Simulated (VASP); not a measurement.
# InSe (P-6m2) in VASP: single point with r2SCAN

Aim: the single point of InSe with r2SCAN.

All numbers are computed with VASP 6.6.1; they aren't measurements. Logs are shortened: lines on timing, memory, paths and dates and some standing lists are left out, and cuts for length are marked.

## Step 1: The cell of the first run

The structure is hexagonal, space group P-6m2 (No. 187). The conventional cell has a = 4.047 Å, b = 4.047 Å, c = 18.052 Å, α = 90.00°, β = 90.00°, γ = 120.00°. Within 3.5 Å of In (site symmetry 3m) lie 3 Se at 2.65 Å and 1 In at 2.79 Å. In (site symmetry 3m) has 3 Se at 2.65 Å and 1 In at 2.79 Å within 3.5 Å. Se (site symmetry 3m) has 3 In at 2.65 Å within 3.5 Å. Se (site symmetry 3m) has 3 In at 2.65 Å within 3.5 Å.

## Step 2: Single point, r2SCAN

POSCAR

```
InSe
1.0
    4.0473293151      0.0000000000      0.0000000000
   -2.0236646576      3.5050900044      0.0000000000
    0.0000000000      0.0000000000     18.0520649100
In Se
4 4
Direct
    0.0000000000      0.0000000000      0.5773936800
    0.0000000000      0.0000000000      0.4226063200
    0.3333333300      0.6666666700      0.9226095100
    0.3333333300      0.6666666700      0.0773904900
    0.6666666700      0.3333333300      0.8530000700
    0.6666666700      0.3333333300      0.1469999300
    0.3333333300      0.6666666700      0.6470157200
    0.3333333300      0.6666666700      0.3529842800
```

INCAR.step1

```
PREC = Accurate
ENCUT = 550
ISMEAR = 0
SIGMA = 0.05
LREAL = F
LASPH = T
NELM = 120
NBANDS = 48
GGA = PE
ALGO = Normal
EDIFF = 1E-5
LWAVE = T
LCHARG = F
GGA_COMPAT = F
```

INCAR.step2

```
PREC = Accurate
ENCUT = 550
EDIFF = 1E-6
ISMEAR = 0
SIGMA = 0.05
LREAL = F
LASPH = T
NELM = 120
ALGO = Normal
ISIF = 2
LWAVE = F
LCHARG = F
METAGGA = R2SCAN
LMIXTAU = T
NBANDS = 48
ISTART = 1
GGA_COMPAT = F
```

KPOINTS

```
regular mesh
0
Gamma
  9 9 2
```

Potentials or basis: VASP PAW PBE potentials, release 64 (In_d, Se).

The run is started by

```bash
> cat potpaw_PBE.64/In_d/POTCAR potpaw_PBE.64/Se/POTCAR > POTCAR
> cp INCAR.step1 INCAR
> mpirun -np 1 vasp_std > vasp.out
> cp INCAR.step2 INCAR
> mpirun -np 1 vasp_std > vasp.out
```

OUTCAR:

```text
PREC = Accurate
   ENCUT = 550
   EDIFF = 1E-6
   ISMEAR = 0
   LREAL = F
   LASPH = T
   NELM = 120
   ISIF = 2
   METAGGA = R2SCAN
   ISTART = 1

 ion  position               nearest neighbor table
   1  0.000  0.000  0.577-   7 2.65   7 2.65   7 2.65   2 2.79
   2  0.000  0.000  0.423-   8 2.65   8 2.65   8 2.65   1 2.79
   3  0.333  0.667  0.923-   5 2.65   5 2.65   5 2.65   4 2.79
   4  0.333  0.667  0.077-   6 2.65   6 2.65   6 2.65   3 2.79
   5  0.667  0.333  0.853-   3 2.65   3 2.65   3 2.65
   6  0.667  0.333  0.147-   4 2.65   4 2.65   4 2.65
   7  0.333  0.667  0.647-   1 2.65   1 2.65   1 2.65
   8  0.333  0.667  0.353-   2 2.65   2 2.65   2 2.65

  LATTYP: Found a hexagonal cell.
 ALAT       =     4.0473293151
 C/A-ratio  =     4.4602411874

  Lattice vectors:

 A1 = (   4.0473293151,   0.0000000000,   0.0000000000)
 A2 = (  -2.0236646576,   3.5050900044,   0.0000000000)
 A3 = (   0.0000000000,   0.0000000000,  18.0520649100)

Analysis of symmetry for initial positions (statically):
=====================================================================
 Subroutine PRICEL returns:
 Original cell was already a primitive cell.

 Routine SETGRP: Setting up the symmetry group for a
 hexagonal supercell.

 Subroutine GETGRP returns: Found 12 space group operations
 (whereof 12 operations were pure point group operations)
 out of a pool of 24 trial point group operations.

The static configuration has the point symmetry D_3h.

Analysis of symmetry for dynamics (positions and initial velocities):
=====================================================================
 Subroutine PRICEL returns:
 Original cell was already a primitive cell.

 Routine SETGRP: Setting up the symmetry group for a
 hexagonal supercell.

 Subroutine GETGRP returns: Found 12 space group operations
 (whereof 12 operations were pure point group operations)
 out of a pool of 24 trial point group operations.

The dynamic configuration has the point symmetry D_3h.

 Subroutine INISYM returns: Found 12 space group operations
 (whereof 12 operations are pure point group operations),
 and found     1 'primitive' translations

----------------------------------------------------------------------------------------

                                     Primitive cell

  volume of cell :     256.0912

  direct lattice vectors                    reciprocal lattice vectors
     4.047329315  0.000000000  0.000000000     0.247076510  0.142649689  0.000000000
    -2.023664658  3.505090004  0.000000000     0.000000000  0.285299379  0.000000000
     0.000000000  0.000000000 18.052064910     0.000000000  0.000000000  0.055395325

  length of vectors
     4.047329315  4.047329315 18.052064910     0.285299379  0.285299379  0.055395325

  position of ions in fractional coordinates (direct lattice)
     0.000000000  0.000000000  0.577393680
     0.000000000  0.000000000  0.422606320
     0.333333330  0.666666670  0.922609510
     0.333333330  0.666666670  0.077390490
     0.666666670  0.333333330  0.853000070
     0.666666670  0.333333330  0.146999930
     0.333333330  0.666666670  0.647015720
     0.333333330  0.666666670  0.352984280

  ion indices of the primitive-cell ions
   primitive index   ion index
                 1           1
                 2           2
                 3           3
                 4           4
                 5           5
                 6           6
                 7           7
                 8           8

----------------------------------------------------------------------------------------

 KPOINTS: regular mesh

Automatic generation of k-mesh.
 Grid dimensions read from file:
 generate k-points for:    9    9    2

 Generating k-lattice:

  Cartesian coordinates                     Fractional coordinates (reciprocal lattice)
     0.027452946  0.015849965  0.000000000     0.111111111  0.000000000  0.000000000
     0.000000000  0.031699931  0.000000000     0.000000000  0.111111111  0.000000000
     0.000000000  0.000000000  0.027697662     0.000000000  0.000000000  0.500000000

  Length of vectors
     0.031699931  0.031699931  0.027697662

  Shift w.r.t. Gamma in fractional coordinates (k-lattice)
     0.000000000  0.000000000  0.000000000

 Subroutine IBZKPT returns following result:
 ===========================================

 Found     24 irreducible k-points:

 Following reciprocal coordinates:
            Coordinates               Weight
  0.000000  0.000000  0.000000      1.000000
  0.111111  0.000000  0.000000      6.000000
  0.222222  0.000000  0.000000      6.000000
  0.333333  0.000000  0.000000      6.000000
  0.444444  0.000000  0.000000      6.000000
  0.111111  0.111111  0.000000      6.000000
[... 16 lines left out ...]
  0.333333  0.222222  0.500000     12.000000
  0.333333  0.333333  0.500000      2.000000
   k-points           NKPTS =     24   k-points in BZ     NKDIM =     24   number of bands    NBANDS=     48
   number of dos      NEDOS =    301   number of ions     NIONS =      8
   total plane-waves  NPLWV = 143360
   dimension x,y,z NGX =    32 NGY =   32 NGZ =  140
   dimension x,y,z NGXF=    64 NGYF=   64 NGZF=  280
   ions per type =               4   4
   NGX,Y,Z   is equivalent  to a cutoff of  13.14, 13.14, 12.89 a.u.
   NGXF,Y,Z  is equivalent  to a cutoff of  26.29, 26.29, 25.79 a.u.
 SYSTEM =  unknown system
   PREC   = accura    normal or accurate (medium, high low for compatibility)
   ISTART =      1    job   : 0-new  1-cont  2-samecut
   ICHARG =      0    charge: 1-file 2-atom 10-const
   ISPIN  =      1    spin polarized calculation?
   LNONCOLLINEAR =      F non collinear calculations
   LSORBIT =      F    spin-orbit coupling
   LASPH  =      T    aspherical Exc in radial PAW
   ENCUT  =  550.0 eV  40.42 Ry    6.36 a.u.   7.74  7.74 34.52*2*pi/ulx,y,z
   NELM   =    120;   NELMIN=  2; NELMDL=  0     # of ELM steps
   EDIFF  = 0.1E-05   stopping-criterion for ELM
   LREAL  =      F    real-space projection
   EDIFFG = 0.1E-04   stopping-criterion for IOM
   NSW    =      0    number of steps for IOM
   IBRION =     -1    ionic relax: 0-MD 1-quasi-New 2-CG
   NFREE  =      0    steps in history (QN), initial steepest desc. (CG)
   ISIF   =      2    stress and relaxation
   ISYM   =      2    0-nonsym 1-usesym 2-fastsym
   POTIM  = 0.5000    time-step for ionic-motion
   TEBEG  =    0.0;   TEEND  =   0.0 temperature during run
   PSTRESS=    0.0 pullay stress
   NELECT =      76.0000    total number of electrons
   NUPDOWN=      -1.0000    fix difference up-down
   EMIN   =  10.00;   EMAX   =-10.00  energy-range for DOS
   EFERMI =   0.00;   METHOD = LEGACY
   ISMEAR =     0;   SIGMA  =   0.05  broadening in eV -4-tet -1-fermi 0-gaus
   EFERMI_NEDOS =   21; number of points for ismear=-14 and -15
   IALGO  =     38    algorithm
   IMIX   =      4    mixing-type and parameters
     AMIX     =   0.40;   BMIX     =  1.00
     AMIX_MAG =   1.60;   BMIX_MAG =  1.00
  volume/ion in A,a.u.               =      32.01       216.02
  Fermi-wavevector in a.u.,A,eV,Ry     =   1.091980  2.063542 16.223849  1.192419
  Thomas-Fermi vector in A             =   2.228236
   LORBIT       =      0    0 simple, 1 ext, 2 COOP (PROOUT), +10 PAW based schemes
   METAGGA = R2SCAN    functional components
   LHFCALC =     F    Hartree Fock is set to
   AEXX    =    0.0000 exact exchange contribution
   IVDW    =     0    specifies the selected vdW correction
   LEPSILON=     F    determine dielectric tensor
   LRPA    =     F    only Hartree local field effects (RPA)
 non-spin polarized calculation
 Gauss-broadening in eV      SIGMA  =   0.05
  energy-cutoff  :      550.00
  volume of cell :      256.09
 maximum number of plane-waves:      7563
 NGX is ok and might be reduce to    32

 number of electron      76.0000006 magnetization

 Free energy of the ion-electron system (eV)
  ---------------------------------------------------
  ext. energy  EPLUGINS =         0.00000000
  ---------------------------------------------------
  free energy    TOTEN  =      -152.95149941 eV

  energy without entropy =     -152.95149941  energy(sigma->0) =     -152.95149941

 E-fermi :   2.9797     XC(G=0):  -8.9106

 val. band max:        2.7754126871   @ k =   0.0000   0.0000   0.0000
 cond. band min:       3.9065086792   @ k =   0.0000   0.0000   0.0000
 fundamental gap:      1.1310959921
 Fermi energy:         2.9797055758

 k-point     1 :       0.0000    0.0000    0.0000
  band No.  band energies     occupation
      1     -12.2421      2.00000
      2     -12.2377      2.00000
      3     -12.0535      2.00000
      4     -12.0535      2.00000
      5     -12.0492      2.00000
      6     -12.0492      2.00000
[... 40 lines left out ...]
     47       8.9696      0.00000
     48       8.9809      0.00000

 k-point     2 :       0.1111    0.0000    0.0000
  band No.  band energies     occupation
      1     -12.2440      2.00000
      2     -12.2397      2.00000
      3     -12.0953      2.00000
      4     -12.0907      2.00000
      5     -12.0511      2.00000
      6     -12.0468      2.00000
[... 40 lines left out ...]
     47       8.4205      0.00000
     48       8.5241      0.00000

 k-point     3 :       0.2222    0.0000    0.0000
  band No.  band energies     occupation
      1     -12.2686      2.00000
      2     -12.2640      2.00000
      3     -12.1595      2.00000
      4     -12.1547      2.00000
      5     -12.1282      2.00000
      6     -12.1224      2.00000
[... 40 lines left out ...]
     47       7.8960      0.00000
     48       7.9553      0.00000

 k-point     4 :       0.3333    0.0000    0.0000
  band No.  band energies     occupation
      1     -12.3306      2.00000
      2     -12.3255      2.00000
      3     -12.2192      2.00000
      4     -12.2136      2.00000
      5     -12.1757      2.00000
      6     -12.1712      2.00000
[... 958 lines left out ...]
     47       8.2967      0.00000
     48       8.3215      0.00000

 k-point    23 :       0.3333    0.2222    0.5000
  band No.  band energies     occupation
      1     -12.3759      2.00000
      2     -12.3717      2.00000
      3     -12.2775      2.00000
      4     -12.2733      2.00000
      5     -12.1746      2.00000
      6     -12.1701      2.00000
[... 40 lines left out ...]
     47       8.4841      0.00000
     48       8.5056      0.00000

 k-point    24 :       0.3333    0.3333    0.5000
  band No.  band energies     occupation
      1     -12.3813      2.00000
      2     -12.3770      2.00000
      3     -12.2858      2.00000
      4     -12.2815      2.00000
      5     -12.1739      2.00000
      6     -12.1695      2.00000
[... 40 lines left out ...]
     47       9.1572      0.00000
     48       9.1660      0.00000

------------------------ aborting loop because EDIFF is reached ----------------------------------------

  FORCE on cell =-STRESS in cart. coord.  units (eV):
  Direction    XX          YY          ZZ          XY          YZ          ZX
  --------------------------------------------------------------------------------------
  -------------------------------------------------------------------------------------
  Total       -0.2331371     -0.2331371     -0.1066749      0.0000000      0.0000000      0.0000000
  in kB       -1.4585705     -1.4585705     -0.6673875      0.0000000      0.0000000      0.0000000
  external PRESSURE =      -1.1948428 kB  Pullay stress =       0.0000000 kB

 VOLUME and BASIS-vectors are now :
 -----------------------------------------------------------------------------
  energy-cutoff  :      550.00
  volume of cell :      256.09
      direct lattice vectors                 reciprocal lattice vectors
     4.047329315  0.000000000  0.000000000     0.247076510  0.142649689  0.000000000
    -2.023664658  3.505090004  0.000000000     0.000000000  0.285299379  0.000000000
     0.000000000  0.000000000 18.052064910     0.000000000  0.000000000  0.055395325

 POSITION                                       TOTAL-FORCE (eV/Angst)
 -----------------------------------------------------------------------------------
      0.00000      0.00000     10.42315         0.000000     -0.000000      0.013141
      0.00000      0.00000      7.62892         0.000000     -0.000000     -0.013141
     -0.00000      2.33673     16.65501         0.000000     -0.000000     -0.013221
     -0.00000      2.33673      1.39706         0.000000     -0.000000      0.013221
      2.02366      1.16836     15.39841        -0.000000     -0.000000     -0.044242
      2.02366      1.16836      2.65365        -0.000000     -0.000000      0.044242
     -0.00000      2.33673     11.67997        -0.000000      0.000000      0.043275
     -0.00000      2.33673      6.37210        -0.000000      0.000000     -0.043275
 -----------------------------------------------------------------------------------
    total drift:                                0.000016     -0.000009      0.000000

  FREE ENERGIE OF THE ION-ELECTRON SYSTEM (eV)
  ---------------------------------------------------
  free  energy   TOTEN  =      -152.9514994052 eV

  energy  without entropy=     -152.9514994052  energy(sigma->0) =     -152.95149941
```

It took 27 min on 1 thread of Intel Xeon 8259CL, shared host; peak memory 0.56 GiB.

Results:

```
Free energy            : -152.9515 eV
Pressure               : -0.1 GPa
Largest force          : 0.044 eV/Å
Band gap on the k mesh : 1.13 eV
```

Forces in eV/Å, atoms in the order of the input:
```
In   0.000  0.000  0.013
In   0.000  0.000 -0.013
In   0.000  0.000 -0.013
In   0.000  0.000  0.013
Se   0.000  0.000 -0.044
Se   0.000  0.000  0.044
Se   0.000  0.000  0.043
Se   0.000  0.000 -0.043
```

Stress tensor (GPa, compression positive):
```
-0.15  0.00  0.00
 0.00 -0.15  0.00
 0.00  0.00 -0.07
```

Levels at points of the mesh, in eV from the valence-band top:
```csv
k point,band 34,band 35,band 36,band 37,band 38,band 39,band 40,band 41,band 42,band 43
"(0.00, 0.00, 0.00)",-1.05,-1.01,-1.01,-0.93,0.00,1.13,1.88,2.71,2.76,4.82
"(0.00, 0.00, 0.50)",-1.02,-1.02,-1.02,-0.52,-0.51,1.55,1.57,2.74,2.75,4.84
```

Caveat: the PAW data sets were made with another functional, which shifts forces and pressure a little; spin-orbit coupling is left out, which moves the levels of the heavy elements.
